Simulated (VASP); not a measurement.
# AlNi2 (P3m1) in VASP: single point with PBEsol

Aim: the single point of AlNi2 with PBEsol.

Program: VASP 6.6.1. These are calculated values, not measurements. Logs are shortened: lines on timing, memory, paths and dates and some standing lists are left out, and cuts for length are marked.

## (1) The cell of the first run

It takes space group P3m1 (No. 156, trigonal). The conventional cell has a = 3.975 Å, b = 3.975 Å, c = 4.906 Å, α = 90.00°, β = 90.00°, γ = 120.00°. Al (site symmetry 3m) has 11 Ni at 2.36 to 2.73 Å and 3 Al at 2.97 Å within 3.1 Å. Within 3.1 Å of Al (site symmetry 3m) lie 11 Ni at 2.38 to 2.76 Å and 3 Al at 2.97 Å. Within 3.1 Å of Ni (site symmetry 3m) lie 5 Al at 2.38 to 2.52 Å and 9 Ni at 2.47 to 2.94 Å. Within 3.1 Å of Ni (site symmetry 3m) lie 5 Al at 2.36 to 2.47 Å and 9 Ni at 2.48 to 2.94 Å. Within 3.2 Å of Ni (site symmetry 3m) lie 8 Ni at 2.45 to 2.48 Å and 6 Al at 2.73 to 2.76 Å. Ni (site symmetry 3m) has 8 Ni at 2.45 to 2.76 Å and 6 Al at 2.47 to 2.49 Å within 3.2 Å.

## (2) Single point, PBEsol

Contents of INCAR:

```
SYSTEM = AlNi2
ALGO = Normal
EDIFF = 1E-6
ENCUT = 600
GGA = PS
GGA_COMPAT = .FALSE.
ISIF = 2
ISMEAR = 0
LASPH = .TRUE.
LCHARG = .FALSE.
LREAL = .FALSE.
LWAVE = .FALSE.
NBANDS = 32
NELM = 120
PREC = Accurate
SIGMA = 0.15
```

Contents of KPOINTS:

```
k-points
0
G
  12 12 10
  0 0 0
```

Contents of POSCAR:

```
AlNi2
1.0
    3.9748989536      0.0000000000      0.0000000000
   -1.9874494768      3.4423634713      0.0000000000
    0.0000000000      0.0000000000      4.9060444288
Al Ni
2 4
Direct
    0.3333333333      0.6666666667      0.1986937687
    0.6666666667      0.3333333333      0.8135360431
    0.3333333333      0.6666666667      0.6850647607
    0.6666666667      0.3333333333      0.3099902279
    0.0000000000      0.0000000000      0.4999580627
    0.0000000000      0.0000000000     -0.0006351338
```

Potentials or basis: VASP PAW PBE potentials, release 64 (Al, Ni).

Launch:

```console
> cat potpaw_PBE.64/Al/POTCAR potpaw_PBE.64/Ni/POTCAR > POTCAR
> mpirun -np 1 vasp_std > vasp.out
```

OUTCAR:

```text
SYSTEM = AlNi2
   EDIFF = 1E-6
   ENCUT = 600
   GGA = PS
   ISIF = 2
   ISMEAR = 0
   LASPH = .TRUE.
   LREAL = .FALSE.
   NELM = 120
   PREC = Accurate

 ion  position               nearest neighbor table
   1  0.333  0.667  0.199-   4 2.36   4 2.36   4 2.36   3 2.39   6 2.49   6 2.49   6 2.49   3 2.52
                             5 2.73   5 2.73   5 2.73   2 2.97   2 2.97   2 2.97
   2  0.667  0.333  0.814-   3 2.38   3 2.38   3 2.38   4 2.44   6 2.47   6 2.47   6 2.47   4 2.47
                             5 2.76   5 2.76   5 2.76   1 2.97   1 2.97   1 2.97
   3  0.333  0.667  0.685-   2 2.38   2 2.38   2 2.38   1 2.39   5 2.47   5 2.47   5 2.47   1 2.52
                             6 2.76   6 2.76   6 2.76   4 2.94   4 2.94   4 2.94
   4  0.667  0.333  0.310-   1 2.36   1 2.36   1 2.36   2 2.44   2 2.47   5 2.48   5 2.48   5 2.48
                             6 2.75   6 2.75   6 2.75   3 2.94   3 2.94   3 2.94
   5  0.000  0.000  0.500-   6 2.45   6 2.46   3 2.47   3 2.47   3 2.47   4 2.48   4 2.48   4 2.48
                             1 2.73   1 2.73   1 2.73   2 2.76   2 2.76   2 2.76
   6  0.000  0.000  0.999-   5 2.45   5 2.46   2 2.47   2 2.47   2 2.47   1 2.49   1 2.49   1 2.49
                             4 2.75   4 2.75   4 2.75   3 2.76   3 2.76   3 2.76

  LATTYP: Found a hexagonal cell.
 ALAT       =     3.9748989536
 C/A-ratio  =     1.2342563889

  Lattice vectors:

 A1 = (   3.9748989536,   0.0000000000,   0.0000000000)
 A2 = (  -1.9874494768,   3.4423634713,   0.0000000000)
 A3 = (   0.0000000000,   0.0000000000,   4.9060444288)

Analysis of symmetry for initial positions (statically):
=====================================================================
 Subroutine PRICEL returns:
 Original cell was already a primitive cell.

 Routine SETGRP: Setting up the symmetry group for a
 hexagonal supercell.

 Subroutine GETGRP returns: Found  6 space group operations
 (whereof  6 operations were pure point group operations)
 out of a pool of 24 trial point group operations.

The static configuration has the point symmetry C_3v.

Analysis of symmetry for dynamics (positions and initial velocities):
=====================================================================
 Subroutine PRICEL returns:
 Original cell was already a primitive cell.

 Routine SETGRP: Setting up the symmetry group for a
 hexagonal supercell.

 Subroutine GETGRP returns: Found  6 space group operations
 (whereof  6 operations were pure point group operations)
 out of a pool of 24 trial point group operations.

The dynamic configuration has the point symmetry C_3v.

 Subroutine INISYM returns: Found  6 space group operations
 (whereof  6 operations are pure point group operations),
 and found     1 'primitive' translations

----------------------------------------------------------------------------------------

                                     Primitive cell

  volume of cell :      67.1296

  direct lattice vectors                    reciprocal lattice vectors
     3.974898954  0.000000000  0.000000000     0.251578722  0.145249043  0.000000000
    -1.987449477  3.442363471  0.000000000     0.000000000  0.290498086  0.000000000
     0.000000000  0.000000000  4.906044429     0.000000000  0.000000000  0.203830197

  length of vectors
     3.974898954  3.974898954  4.906044429     0.290498086  0.290498086  0.203830197

  position of ions in fractional coordinates (direct lattice)
     0.333333333  0.666666667  0.198693769
     0.666666667  0.333333333  0.813536043
     0.333333333  0.666666667  0.685064761
     0.666666667  0.333333333  0.309990228
     0.000000000  0.000000000  0.499958063
     0.000000000  0.000000000  0.999364866

  ion indices of the primitive-cell ions
   primitive index   ion index
                 1           1
                 2           2
                 3           3
                 4           4
                 5           5
                 6           6

----------------------------------------------------------------------------------------

 KPOINTS: k-points

Automatic generation of k-mesh.
 Grid dimensions read from file:
 generate k-points for:   12   12   10

 Generating k-lattice:

  Cartesian coordinates                     Fractional coordinates (reciprocal lattice)
     0.020964894  0.012104087  0.000000000     0.083333333  0.000000000  0.000000000
     0.000000000  0.024208174  0.000000000     0.000000000  0.083333333  0.000000000
     0.000000000  0.000000000  0.020383020     0.000000000  0.000000000  0.100000000

  Length of vectors
     0.024208174  0.024208174  0.020383020

  Shift w.r.t. Gamma in fractional coordinates (k-lattice)
     0.000000000  0.000000000  0.000000000

 Subroutine IBZKPT returns following result:
 ===========================================

 Found    162 irreducible k-points:

 Following reciprocal coordinates:
            Coordinates               Weight
  0.000000  0.000000  0.000000      1.000000
  0.083333  0.000000  0.000000      6.000000
  0.166667  0.000000  0.000000      6.000000
  0.250000  0.000000  0.000000      6.000000
  0.333333  0.000000  0.000000      6.000000
  0.416667  0.000000  0.000000      6.000000
[... 16 lines left out ...]
  0.166667  0.000000  0.100000      6.000000
  0.000000  0.166667  0.100000      6.000000
 [... further k-points ...]
   k-points           NKPTS =    162   k-points in BZ     NKDIM =    162   number of bands    NBANDS=     32
   number of dos      NEDOS =    301   number of ions     NIONS =      6
   total plane-waves  NPLWV =  40960
   dimension x,y,z NGX =    32 NGY =   32 NGZ =   40
   dimension x,y,z NGXF=    64 NGYF=   64 NGZF=   80
   ions per type =               2   4
   NGX,Y,Z   is equivalent  to a cutoff of  13.38, 13.38, 13.55 a.u.
   NGXF,Y,Z  is equivalent  to a cutoff of  26.77, 26.77, 27.11 a.u.
 SYSTEM =  AlNi2
   PREC   = accura    normal or accurate (medium, high low for compatibility)
   ISTART =      0    job   : 0-new  1-cont  2-samecut
   ICHARG =      2    charge: 1-file 2-atom 10-const
   ISPIN  =      1    spin polarized calculation?
   LNONCOLLINEAR =      F non collinear calculations
   LSORBIT =      F    spin-orbit coupling
   LASPH  =      T    aspherical Exc in radial PAW
   ENCUT  =  600.0 eV  44.10 Ry    6.64 a.u.   7.94  7.94  9.80*2*pi/ulx,y,z
   NELM   =    120;   NELMIN=  2; NELMDL= -5     # of ELM steps
   EDIFF  = 0.1E-05   stopping-criterion for ELM
   LREAL  =      F    real-space projection
   EDIFFG = 0.1E-04   stopping-criterion for IOM
   NSW    =      0    number of steps for IOM
   IBRION =     -1    ionic relax: 0-MD 1-quasi-New 2-CG
   NFREE  =      0    steps in history (QN), initial steepest desc. (CG)
   ISIF   =      2    stress and relaxation
   ISYM   =      2    0-nonsym 1-usesym 2-fastsym
   POTIM  = 0.5000    time-step for ionic-motion
   TEBEG  =    0.0;   TEEND  =   0.0 temperature during run
   PSTRESS=    0.0 pullay stress
   NELECT =      46.0000    total number of electrons
   NUPDOWN=      -1.0000    fix difference up-down
   EMIN   =  10.00;   EMAX   =-10.00  energy-range for DOS
   EFERMI =   0.00;   METHOD = LEGACY
   ISMEAR =     0;   SIGMA  =   0.15  broadening in eV -4-tet -1-fermi 0-gaus
   EFERMI_NEDOS =   21; number of points for ismear=-14 and -15
   IALGO  =     38    algorithm
   IMIX   =      4    mixing-type and parameters
     AMIX     =   0.40;   BMIX     =  1.00
     AMIX_MAG =   1.60;   BMIX_MAG =  1.00
  volume/ion in A,a.u.               =      11.19        75.50
  Fermi-wavevector in a.u.,A,eV,Ry     =   1.443298  2.727438 28.342420  2.083109
  Thomas-Fermi vector in A             =   2.561721
   LORBIT       =      0    0 simple, 1 ext, 2 COOP (PROOUT), +10 PAW based schemes
   GGA     = PS    functional components
   LHFCALC =     F    Hartree Fock is set to
   AEXX    =    0.0000 exact exchange contribution
   IVDW    =     0    specifies the selected vdW correction
   LEPSILON=     F    determine dielectric tensor
   LRPA    =     F    only Hartree local field effects (RPA)
 non-spin polarized calculation
 Gauss-broadening in eV      SIGMA  =   0.15
  energy-cutoff  :      600.00
  volume of cell :       67.13
 maximum number of plane-waves:      2266
   NGX = 15   NGY = 15   NGZ = 19

 number of electron      46.0000010 magnetization

 Free energy of the ion-electron system (eV)
  ---------------------------------------------------
  ext. energy  EPLUGINS =         0.00000000
  ---------------------------------------------------
  free energy    TOTEN  =       -35.82177635 eV

  energy without entropy =      -35.78681553  energy(sigma->0) =      -35.80429594

 E-fermi :   9.9424     XC(G=0): -12.7430

 val. band max:        9.9305289743   @ k =   0.4167   0.0000   0.4000
 cond. band min:       9.9535851676   @ k =  -0.2500  -0.4167   0.2000
 fundamental gap:      0.0230561933
 Fermi energy:         9.9424434977

 k-point     1 :       0.0000    0.0000    0.0000
  band No.  band energies     occupation
      1      -0.6630      2.00000
      2       4.6473      2.00000
      3       4.8385      2.00000
      4       6.1133      2.00000
      5       6.1133      2.00000
      6       6.6009      2.00000
[... 24 lines left out ...]
     31      16.7402      0.00000
     32      16.8371      0.00000

 k-point     2 :       0.0833    0.0000    0.0000
  band No.  band energies     occupation
      1      -0.5725      2.00000
      2       4.6518      2.00000
      3       4.8963      2.00000
      4       6.1248      2.00000
      5       6.1503      2.00000
      6       6.5674      2.00000
[... 24 lines left out ...]
     31      16.6903      0.00000
     32      17.3133      0.00000
[... 733 lines left out ...]
     31      16.8683      0.00000
     32      17.8010      0.00000

 k-point    24 :       0.0000    0.1667    0.1000
  band No.  band energies     occupation
      1      -0.2406      2.00000
      2       4.1817      2.00000
      3       5.2744      2.00000
      4       6.1080      2.00000
      5       6.2903      2.00000
      6       6.4588      2.00000
[... 24 lines left out ...]
     31      16.6774      0.00000
     32      17.0651      0.00000

 [... further k-points ...]

------------------------ aborting loop because EDIFF is reached ----------------------------------------

  FORCE on cell =-STRESS in cart. coord.  units (eV):
  Direction    XX          YY          ZZ          XY          YZ          ZX
  --------------------------------------------------------------------------------------
  -------------------------------------------------------------------------------------
  Total        0.0632399      0.0632399      0.0971210      0.0000000      0.0000000     -0.0000000
  in kB        1.5093415      1.5093415      2.3179788      0.0000000      0.0000000     -0.0000000
  external PRESSURE =       1.7788873 kB  Pullay stress =       0.0000000 kB

 VOLUME and BASIS-vectors are now :
 -----------------------------------------------------------------------------
  energy-cutoff  :      600.00
  volume of cell :       67.13
      direct lattice vectors                 reciprocal lattice vectors
     3.974898954  0.000000000  0.000000000     0.251578722  0.145249043  0.000000000
    -1.987449477  3.442363471  0.000000000     0.000000000  0.290498086  0.000000000
     0.000000000  0.000000000  4.906044429     0.000000000  0.000000000  0.203830197

 POSITION                                       TOTAL-FORCE (eV/Angst)
 -----------------------------------------------------------------------------------
     -0.00000      2.29491      0.97480        -0.000000     -0.000000     -0.285625
      1.98745      1.14745      3.99124        -0.000000     -0.000000     -0.292974
     -0.00000      2.29491      3.36096         0.000000      0.000000      0.238221
      1.98745      1.14745      1.52083        -0.000000      0.000000      0.270786
      0.00000      0.00000      2.45282         0.000000     -0.000000      0.005030
      0.00000      0.00000      4.90293        -0.000000     -0.000000      0.064563
 -----------------------------------------------------------------------------------
    total drift:                                0.000000      0.000000     -0.000279

  FREE ENERGIE OF THE ION-ELECTRON SYSTEM (eV)
  ---------------------------------------------------
  free  energy   TOTEN  =       -35.8217763539 eV

  energy  without entropy=      -35.7868155330  energy(sigma->0) =      -35.80429594
```

Wall time 11 min (1 thread of Oxide Virtual Turin-like, shared host); peak memory 0.4 GiB.

What came out:

```yaml
Free_energy: -35.8218 eV
Pressure: 0.2 GPa
Largest_force: 0.293 eV/Å
Band_gap_on_the_k_mesh: zero (bands 23 and 24 overlap by 4.24 eV)
```

Forces on the atoms (eV/Å):
```
Al   0.000  0.000 -0.286
Al   0.000  0.000 -0.293
Ni   0.000  0.000  0.238
Ni   0.000  0.000  0.271
Ni   0.000  0.000  0.005
Ni   0.000  0.000  0.065
```

Stress tensor (GPa, compression positive):
```
0.15 0.00 0.00
0.00 0.15 0.00
0.00 0.00 0.23
```

Levels at points of the mesh, in eV from the Fermi level:
```
           k point  band 19  band 20  band 21  band 22  band 23  band 24  band 25  band 26  band 27  band 28
(0.00, 0.00, 0.00)    -0.66    -0.66    -0.53    -0.53     0.70     3.16     3.16     3.86     3.86     4.88
(0.50, 0.00, 0.00)    -0.99    -0.80    -0.74    -0.63    -0.55    -0.31     0.94     1.82     3.40     3.85
(0.00, 0.00, 0.50)    -0.73    -0.73    -0.69    -0.69     3.90     4.03     4.03     4.27     4.27     5.15
(0.50, 0.00, 0.50)    -1.19    -0.97    -0.81    -0.64    -0.38    -0.27     1.70     1.83     3.39     4.81
```

Caveat: the PAW data sets were made with another functional, which shifts forces and pressure a little. Spin polarisation is off, so any magnetic state and its effect on volume and gap are missing.

The gap in the log of VASP goes by the Fermi energy; the results here count the filled bands.